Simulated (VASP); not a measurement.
# K2NaCrPb6: single point with PBE

Crystal: K2NaCrPb6.

```xyz
10
Lattice="0.0000 4.9986 4.9986 4.9986 0.0000 4.9986 4.9986 4.9986 0.0000" Properties=species:S:1:pos:R:3 pbc="T T T"
Cr    0.0000    0.0000    0.0000
Pb    2.2924    4.9986    4.9986
Pb    4.9986    2.2924    4.9986
Pb    7.7049    4.9986    4.9986
Pb    4.9986    7.7049    4.9986
Pb    4.9986    4.9986    2.2924
Pb    4.9986    4.9986    7.7049
K     2.4993    2.4993    2.4993
K     7.4980    7.4980    7.4980
Na    4.9986    4.9986    4.9986
```

```yaml
Program: VASP 6.6.1
Task: single point
Functional: PBE
Potentials_or_basis: VASP PAW PBE potentials, release 64 (Cr_pv, Pb_d, K_sv, Na_pv)
Cutoff: 520 eV
k_mesh: 6 × 6 × 6
Occupations: fermi-dirac, width 0.1 eV
Spin: no spin polarisation
```

```
Pressure               : 24.5 GPa
Largest force          : 4.798 eV/Å
Band gap on the k mesh : zero (an odd number of electrons rules out a gap without spin polarisation)
```

Forces in eV/Å, atoms in the order of the input:
```
Cr   0.000  0.000  0.000
Pb   4.798  0.000  0.000
Pb   0.000  4.798  0.000
Pb  -4.798  0.000  0.000
Pb   0.000 -4.798  0.000
Pb   0.000  0.000  4.798
Pb   0.000  0.000 -4.798
K    0.000  0.000  0.000
K    0.000  0.000  0.000
Na   0.000  0.000  0.000
```

Levels at points of the mesh, in eV from the Fermi level:
```tsv
k point	band 56	band 57	band 58	band 59	band 60	band 61	band 62	band 63	band 64	band 65
(0.00, 0.00, 0.00)	-2.45	-2.45	-0.78	-0.78	0.28	0.28	0.28	1.96	1.96	1.96
(0.50, 0.00, 0.00)	-1.51	-1.51	-0.95	-0.95	0.01	0.09	0.09	0.82	0.82	0.84
(0.50, 0.50, 0.00)	-1.78	-0.80	-0.68	-0.27	-0.17	0.02	0.09	0.55	0.55	0.92
```

It took 10 min on 1 thread of Intel(R) Xeon(R) Processor (Emerald Rapids), with other jobs on the host, peak memory 0.57 GiB.

Caveat: the cell stands under pressure; spin-orbit coupling is left out, which moves the levels of the heavy elements; the run has no spin polarisation; forces of over 1 eV/Å act on the atoms, so gaps and moduli don't describe the material at rest. Spin polarisation is off, so any magnetic state and its effect on volume and gap are missing.
